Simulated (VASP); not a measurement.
# Si2Mo (MoSi2 type) (I4/mmm) in VASP: notebook

The runs below take Si2Mo (MoSi2 type) through single point, with r2SCAN.

All numbers are computed with VASP 6.6.1; they aren't measurements. Logs are shortened: lines on timing, memory, paths and dates and some standing lists are left out, and cuts for length are marked.

### Step 1. The cell of the first run

Symmetry: I4/mmm, No. 139, tetragonal system. Conventional cell: a = 2.684 Å, b = 2.684 Å, c = 6.899 Å, α = 90.00°, β = 90.00°, γ = 90.00°. Mo (site symmetry 4/mmm) has 10 Si at 2.23 to 2.28 Å and 4 Mo at 2.68 Å within 3.0 Å. Within 2.9 Å of Si (site symmetry 4mm) lie 9 Si at 2.19 to 2.68 Å and 5 Mo at 2.23 to 2.28 Å.

### Step 2. Single point, r2SCAN (8.28 Å³/atom)

File POSCAR:

```
Si2Mo
1.0
   -1.3419167316      1.3419167316      3.4493817088
    1.3419167316     -1.3419167316      3.4493817088
    1.3419167316      1.3419167316     -3.4493817088
Mo Si
1 2
Direct
    0.0000000000      0.0000000000      0.0000000000
    0.3299081148      0.3299081148      0.0000000000
   -0.3299081148     -0.3299081148      0.0000000000
```

File INCAR.step1:

```
SYSTEM = Si2Mo
PREC = Accurate
ENCUT = 520
ISMEAR = -1
SIGMA = 0.1
LREAL = .False.
LASPH = .True.
NELM = 80
NBANDS = 18
GGA = PE
ALGO = Normal
EDIFF = 1E-4
LWAVE = .True.
LCHARG = .False.
```

File INCAR.step2:

```
SYSTEM = Si2Mo
PREC = Accurate
ENCUT = 520
EDIFF = 1E-6
ISMEAR = -1
SIGMA = 0.1
LREAL = .False.
LASPH = .True.
NELM = 80
ALGO = Normal
ISIF = 2
LWAVE = .False.
LCHARG = .False.
METAGGA = R2SCAN
LMIXTAU = .True.
NBANDS = 18
ISTART = 1
```

File KPOINTS:

```
Automatic mesh
0
Gamma
  14 14 14
  0 0 0
```

Potentials or basis: VASP PAW PBE potentials, release 64 (Mo_sv, Si).

Command:

```
> cat potpaw_PBE.64/Mo_sv/POTCAR potpaw_PBE.64/Si/POTCAR > POTCAR
> cp INCAR.step1 INCAR
> mpirun -np 1 vasp_std > vasp.out
> cp INCAR.step2 INCAR
> mpirun -np 1 vasp_std > vasp.out
```

OUTCAR:

```text
SYSTEM = Si2Mo
   PREC = Accurate
   ENCUT = 520
   EDIFF = 1E-6
   ISMEAR = -1
   LREAL = .False.
   LASPH = .True.
   NELM = 80
   ISIF = 2
   METAGGA = R2SCAN
   ISTART = 1

 ion  position               nearest neighbor table
   1  0.000  0.000  0.000-   3 2.23   3 2.23   3 2.23   2 2.23   3 2.23   2 2.23   2 2.23   2 2.23
                             2 2.28   3 2.28
   2  0.330  0.330  0.000-   3 2.19   3 2.19   3 2.19   3 2.19   1 2.23   1 2.23   1 2.23   1 2.23
                             1 2.28   3 2.35
   3  0.670  0.670  0.000-   2 2.19   2 2.19   2 2.19   2 2.19   1 2.23   1 2.23   1 2.23   1 2.23
                             1 2.28   2 2.35

  LATTYP: Found a body centered tetragonal cell.
 ALAT       =     2.6838334632
 C/A-ratio  =     2.5704886358

  Lattice vectors:

 A1 = (  -1.3419167316,   1.3419167316,   3.4493817088)
 A2 = (   1.3419167316,  -1.3419167316,   3.4493817088)
 A3 = (   1.3419167316,   1.3419167316,  -3.4493817088)

Analysis of symmetry for initial positions (statically):
=====================================================================
 Subroutine PRICEL returns:
 Original cell was already a primitive cell.

 Routine SETGRP: Setting up the symmetry group for a
 body centered tetragonal supercell.

 Subroutine GETGRP returns: Found 16 space group operations
 (whereof 16 operations were pure point group operations)
 out of a pool of 16 trial point group operations.

The static configuration has the point symmetry D_4h.

Analysis of symmetry for dynamics (positions and initial velocities):
=====================================================================
 Subroutine PRICEL returns:
 Original cell was already a primitive cell.

 Routine SETGRP: Setting up the symmetry group for a
 body centered tetragonal supercell.

 Subroutine GETGRP returns: Found 16 space group operations
 (whereof 16 operations were pure point group operations)
 out of a pool of 16 trial point group operations.

The dynamic configuration has the point symmetry D_4h.

 Subroutine INISYM returns: Found 16 space group operations
 (whereof 16 operations are pure point group operations),
 and found     1 'primitive' translations

----------------------------------------------------------------------------------------

                                     Primitive cell

  volume of cell :      24.8458

  direct lattice vectors                    reciprocal lattice vectors
    -1.341916732  1.341916732  3.449381709     0.000000000  0.372601361  0.144953514
     1.341916732 -1.341916732  3.449381709     0.372601361  0.000000000  0.144953514
     1.341916732  1.341916732 -3.449381709     0.372601361  0.372601361  0.000000000

  length of vectors
     3.936967767  3.936967767  3.936967767     0.399804071  0.399804071  0.526937898

  position of ions in fractional coordinates (direct lattice)
     0.000000000  0.000000000  0.000000000
     0.329908115  0.329908115  0.000000000
     0.670091885  0.670091885  0.000000000

  ion indices of the primitive-cell ions
   primitive index   ion index
                 1           1
                 2           2
                 3           3

----------------------------------------------------------------------------------------

 KPOINTS: Automatic mesh

Automatic generation of k-mesh.
 Grid dimensions read from file:
 generate k-points for:   14   14   14

 Generating k-lattice:

  Cartesian coordinates                     Fractional coordinates (reciprocal lattice)
     0.000000000  0.026614383  0.010353822     0.071428571  0.000000000  0.000000000
     0.026614383  0.000000000  0.010353822     0.000000000  0.071428571  0.000000000
     0.026614383  0.026614383  0.000000000     0.000000000  0.000000000  0.071428571

  Length of vectors
     0.028557434  0.028557434  0.037638421

  Shift w.r.t. Gamma in fractional coordinates (k-lattice)
     0.000000000  0.000000000  0.000000000

 Subroutine IBZKPT returns following result:
 ===========================================

 Found    244 irreducible k-points:

 Following reciprocal coordinates:
            Coordinates               Weight
  0.000000  0.000000  0.000000      1.000000
  0.071429 -0.000000  0.000000      8.000000
  0.142857 -0.000000  0.000000      8.000000
  0.214286 -0.000000  0.000000      8.000000
  0.285714 -0.000000  0.000000      8.000000
  0.357143  0.000000  0.000000      8.000000
[... 16 lines left out ...]
  0.214286  0.142857  0.000000     16.000000
  0.285714  0.142857  0.000000     16.000000
 [... further k-points ...]
   k-points           NKPTS =    244   k-points in BZ     NKDIM =    244   number of bands    NBANDS=     18
   number of dos      NEDOS =    301   number of ions     NIONS =      3
   total plane-waves  NPLWV =  27000
   dimension x,y,z NGX =    30 NGY =   30 NGZ =   30
   dimension x,y,z NGXF=    60 NGYF=   60 NGZF=   60
   ions per type =               1   2
   NGX,Y,Z   is equivalent  to a cutoff of  12.67, 12.67, 12.67 a.u.
   NGXF,Y,Z  is equivalent  to a cutoff of  25.34, 25.34, 25.34 a.u.
 SYSTEM =  Si2Mo
   PREC   = accura    normal or accurate (medium, high low for compatibility)
   ISTART =      1    job   : 0-new  1-cont  2-samecut
   ICHARG =      0    charge: 1-file 2-atom 10-const
   ISPIN  =      1    spin polarized calculation?
   LNONCOLLINEAR =      F non collinear calculations
   LSORBIT =      F    spin-orbit coupling
   LASPH  =      T    aspherical Exc in radial PAW
   ENCUT  =  520.0 eV  38.22 Ry    6.18 a.u.   7.32  7.32  7.32*2*pi/ulx,y,z
   NELM   =     80;   NELMIN=  2; NELMDL=  0     # of ELM steps
   EDIFF  = 0.1E-05   stopping-criterion for ELM
   LREAL  =      F    real-space projection
   EDIFFG = 0.1E-04   stopping-criterion for IOM
   NSW    =      0    number of steps for IOM
   IBRION =     -1    ionic relax: 0-MD 1-quasi-New 2-CG
   NFREE  =      0    steps in history (QN), initial steepest desc. (CG)
   ISIF   =      2    stress and relaxation
   ISYM   =      2    0-nonsym 1-usesym 2-fastsym
   POTIM  = 0.5000    time-step for ionic-motion
   TEBEG  =    0.0;   TEEND  =   0.0 temperature during run
   PSTRESS=    0.0 pullay stress
   NELECT =      22.0000    total number of electrons
   NUPDOWN=      -1.0000    fix difference up-down
   EMIN   =  10.00;   EMAX   =-10.00  energy-range for DOS
   EFERMI =   0.00;   METHOD = LEGACY
   ISMEAR =    -1;   SIGMA  =   0.10  broadening in eV -4-tet -1-fermi 0-gaus
   EFERMI_NEDOS =   21; number of points for ismear=-14 and -15
   IALGO  =     38    algorithm
   IMIX   =      4    mixing-type and parameters
     AMIX     =   0.40;   BMIX     =  1.00
     AMIX_MAG =   1.60;   BMIX_MAG =  1.00
  volume/ion in A,a.u.               =       8.28        55.89
  Fermi-wavevector in a.u.,A,eV,Ry     =   1.572045  2.970734 33.624418  2.471325
  Thomas-Fermi vector in A             =   2.673538
   LORBIT       =      0    0 simple, 1 ext, 2 COOP (PROOUT), +10 PAW based schemes
   METAGGA = R2SCAN    functional components
   LHFCALC =     F    Hartree Fock is set to
   AEXX    =    0.0000 exact exchange contribution
   IVDW    =     0    specifies the selected vdW correction
   LEPSILON=     F    determine dielectric tensor
   LRPA    =     F    only Hartree local field effects (RPA)
 non-spin polarized calculation
  energy-cutoff  :      520.00
  volume of cell :       24.85
 maximum number of plane-waves:       684
 NGX is ok and might be reduce to    30

 number of electron      22.0000000 magnetization

 Free energy of the ion-electron system (eV)
  ---------------------------------------------------
  ext. energy  EPLUGINS =         0.00000000
  ---------------------------------------------------
  free energy    TOTEN  =       -35.93873713 eV

  energy without entropy =      -35.93047133  energy(sigma->0) =      -35.93460423

 E-fermi :  20.9767     XC(G=0): -16.0831

 val. band max:       20.9472493630   @ k =  -0.4286   0.4286   0.2857
 cond. band min:      20.9915550149   @ k =  -0.4286   0.5000   0.4286
 fundamental gap:      0.0443056519
 Fermi energy:        20.9766730593

 k-point     1 :       0.0000    0.0000    0.0000
  band No.  band energies     occupation
      1     -41.3748      2.00000
      2     -15.4777      2.00000
      3     -14.5141      2.00000
      4     -14.5141      2.00000
      5       2.5555      2.00000
      6      10.7070      2.00000
[... 10 lines left out ...]
     17      29.4759      0.00000
     18      29.4759      0.00000

 k-point     2 :       0.0714   -0.0000    0.0000
  band No.  band energies     occupation
      1     -41.3648      2.00000
      2     -15.4707      2.00000
      3     -14.6058      2.00000
      4     -14.5056      2.00000
      5       2.7120      2.00000
      6      10.8349      2.00000
[... 10 lines left out ...]
     17      29.6446      0.00000
     18      30.2801      0.00000

 k-point     3 :       0.1429   -0.0000    0.0000
  band No.  band energies     occupation
      1     -41.3366      2.00000
      2     -15.4509      2.00000
      3     -14.8567      2.00000
      4     -14.4818      2.00000
      5       3.1643      2.00000
      6      11.1772      2.00000
[... 10 lines left out ...]
     17      30.6808      0.00000
     18      31.4006      0.00000

 k-point     4 :       0.2143   -0.0000    0.0000
  band No.  band energies     occupation
      1     -41.2956      2.00000
      2     -15.4236      2.00000
      3     -15.2032      2.00000
      4     -14.4473      2.00000
      5       3.8653      2.00000
      6      11.5413      2.00000
[... 375 lines left out ...]
      4     -14.7854      2.00000
      5       3.9028      2.00000
      6      11.3205      2.00000
[... 10 lines left out ...]
     17      31.0711      0.00000
     18      31.1733      0.00000

 k-point    23 :       0.2143    0.1429    0.0000
  band No.  band energies     occupation
      1     -41.2576      2.00000
      2     -15.4173      2.00000
      3     -15.1606      2.00000
      4     -14.7723      2.00000
      5       4.6117      2.00000
      6      11.4523      2.00000
[... 10 lines left out ...]
     17      31.1840      0.00000
     18      32.5169      0.00000

 k-point    24 :       0.2857    0.1429    0.0000
  band No.  band energies     occupation
      1     -41.2123      2.00000
      2     -15.5368      2.00000
      3     -15.3651      2.00000
      4     -14.7278      2.00000
      5       5.4494      2.00000
      6      11.2263      2.00000
[... 10 lines left out ...]
     17      31.7805      0.00000
     18      33.5397      0.00000

 [... further k-points ...]

------------------------ aborting loop because EDIFF is reached ----------------------------------------

  FORCE on cell =-STRESS in cart. coord.  units (eV):
  Direction    XX          YY          ZZ          XY          YZ          ZX
  --------------------------------------------------------------------------------------
  -------------------------------------------------------------------------------------
  Total       44.3297343     44.3297343     44.3384574      0.0000000      0.0000000      0.0000000
  in kB     2858.5995901   2858.5995901   2859.1621000      0.0000000      0.0000000      0.0000000
  external PRESSURE =    2858.7870934 kB  Pullay stress =       0.0000000 kB

 VOLUME and BASIS-vectors are now :
 -----------------------------------------------------------------------------
  energy-cutoff  :      520.00
  volume of cell :       24.85
      direct lattice vectors                 reciprocal lattice vectors
    -1.341916732  1.341916732  3.449381709     0.000000000  0.372601361  0.144953514
     1.341916732 -1.341916732  3.449381709     0.372601361  0.000000000  0.144953514
     1.341916732  1.341916732 -3.449381709     0.372601361  0.372601361  0.000000000

 POSITION                                       TOTAL-FORCE (eV/Angst)
 -----------------------------------------------------------------------------------
      0.00000      0.00000      0.00000        -0.000000     -0.000000      0.000000
      0.00000      0.00000      2.27596         0.000000      0.000000     -0.058059
      0.00000      0.00000      4.62281         0.000000      0.000000      0.058059
 -----------------------------------------------------------------------------------
    total drift:                               -0.000000     -0.000000      0.000000

  FREE ENERGIE OF THE ION-ELECTRON SYSTEM (eV)
  ---------------------------------------------------
  free  energy   TOTEN  =       -35.9387371252 eV

  energy  without entropy=      -35.9304713321  energy(sigma->0) =      -35.93460423
```

Wall time 17 min (1 thread of Intel Xeon 8259CL, shared host); peak memory 0.25 GiB.

Results:

```
Free energy            : -35.9387 eV
Pressure               : 285.9 GPa
Largest force          : 0.058 eV/Å
Band gap on the k mesh : zero (bands 11 and 12 overlap by 2.10 eV)
```

Forces in eV/Å, atoms in the order of the input:
```
Mo   0.000  0.000  0.000
Si   0.000  0.000 -0.058
Si   0.000  0.000  0.058
```

Levels at points of the mesh, in eV from the Fermi level:
```csv
k point,band 9,band 10,band 11,band 12,band 13,band 14
"(0.00, 0.00, 0.00)",-4.14,-3.07,0.59,1.16,6.65,6.65
"(0.50, 0.00, 0.00)",-5.22,-4.02,-1.36,4.53,4.64,4.86
"(0.50, 0.50, 0.00)",-6.29,-4.91,0.16,4.08,5.22,5.35
"(0.50, 0.50, 0.50)",-1.24,-1.24,0.31,0.31,1.47,5.75
```

Caveat: the cell stands under pressure; the PAW data sets were made with another functional, which shifts forces and pressure a little.

### Step 3. Single point, r2SCAN (8.28 Å³/atom)

POSCAR is that of step 2.

File INCAR.step1:

```
ALGO = Normal ; EDIFF = 1E-4
ENCUT = 520 ; GGA = PE
ISMEAR = -1 ; LASPH = T
LCHARG = F ; LREAL = F
LWAVE = T ; NBANDS = 18
NELM = 60 ; PREC = Accurate
SIGMA = 0.1
```

File INCAR.step2:

```
ALGO = Normal ; EDIFF = 1E-6
ENCUT = 520 ; ISIF = 2
ISMEAR = -1 ; ISTART = 1
LASPH = T ; LCHARG = F
LMIXTAU = T ; LREAL = F
LWAVE = F ; METAGGA = R2SCAN
NBANDS = 18 ; NELM = 60
PREC = Accurate ; SIGMA = 0.1
```

File KPOINTS:

```
k-points
0
Gamma
  14 14 14
```

Potentials or basis: VASP PAW PBE potentials, release 64 (Mo_sv, Si).

Command:

```
> cat potpaw_PBE.64/Mo_sv/POTCAR potpaw_PBE.64/Si/POTCAR > POTCAR
> cp INCAR.step1 INCAR
> mpirun -np 1 vasp_std > vasp.out
> cp INCAR.step2 INCAR
> mpirun -np 1 vasp_std > vasp.out
```

Run time: 16 min. Hardware: 1 thread of Intel Xeon 8259CL, shared host; peak memory 0.25 GiB.

The run converged. Its results:

```
Free energy            : -35.9387 eV
Pressure               : 285.9 GPa
Largest force          : 0.058 eV/Å
Band gap on the k mesh : zero (bands 11 and 12 overlap by 2.10 eV)
```

Forces in eV/Å, atoms in the order of the input:
```
Mo   0.000  0.000  0.000
Si   0.000  0.000 -0.058
Si   0.000  0.000  0.058
```

Levels at points of the mesh, in eV from the Fermi level:
```csv
k point,band 9,band 10,band 11,band 12,band 13,band 14
"(0.00, 0.00, 0.00)",-4.14,-3.07,0.59,1.16,6.65,6.65
"(0.50, 0.00, 0.00)",-5.22,-4.02,-1.36,4.53,4.64,4.86
"(0.50, 0.50, 0.00)",-6.29,-4.91,0.16,4.08,5.22,5.35
"(0.50, 0.50, 0.50)",-1.24,-1.24,0.31,0.31,1.47,5.75
```

Caveat: the cell stands under pressure; the PAW data sets were made with another functional, which shifts forces and pressure a little.

(Part 1 of 2 ends here.)

The gap in the log of VASP goes by the Fermi energy; the results here count the filled bands.